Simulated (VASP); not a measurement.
Input of a VASP 6.6.1 run:

The input INCAR:

```
SYSTEM = PdPt
  PREC = Accurate
  ENCUT = 470
  EDIFF = 1E-8
  ISMEAR = -1
  SIGMA = 0.05
  LREAL = .False.
  LASPH = .True.
  NELM = 120
  ALGO = Normal
  ISIF = 2
  LWAVE = .False.
  LCHARG = .False.
  GGA = CA
  LEFG = .True.
  NBANDS = 25
  GGA_COMPAT = .False.
```

Contents of KPOINTS:

```
regular mesh
0
Gamma
  15 15 15
  0 0 0
```

File POSCAR:

```
PdPt
1.0
    1.3841154119      0.7991194057      4.5556623728
   -1.3841154119      0.7991194057      4.5556623728
    0.0000000000     -1.5982388113      4.5556623728
Pd Pt
1 1
Direct
    0.0000000000      0.0000000000      0.0000000000
    0.5000000000      0.5000000000      0.5000000000
```

Potentials or basis: VASP PAW LDA potentials, release 64 (Pd_sv_GW, Pt_sv_GW).

Launch:

```console
$ cat potpaw_LDA.64/Pd_sv_GW/POTCAR potpaw_LDA.64/Pt_sv_GW/POTCAR > POTCAR
$ mpirun -np 1 vasp_std > vasp.out
```

Problem. Predict the band gap on the k mesh.

Solution. Zero (bands 18 and 19 overlap by 1.48 eV).

Problem. What does it give for the pressure?

Solution. -14.2 GPa.

Electric field gradients, principal values (V/Å²):
| atom | least | middle | greatest (by size) |
| --- | --- | --- | --- |
| 1 Pd | -4.305 | -4.305 | 8.611 |
| 2 Pt | -2.071 | -2.071 | 4.142 |

Caveat: the cell stands under tension; without QUAD_EFG the Cq values of the log hold for a quadrupole moment of 1 mb, not for the nuclei; spin-orbit coupling is left out, which moves the levels of the heavy elements.

Run time: the VASP run behind this (2 atoms in its input) needed 6.4 min (wall time) on one MPI rank of Intel Xeon Platinum 8488C (Sapphire Rapids). The host was shared, so the time is rough.
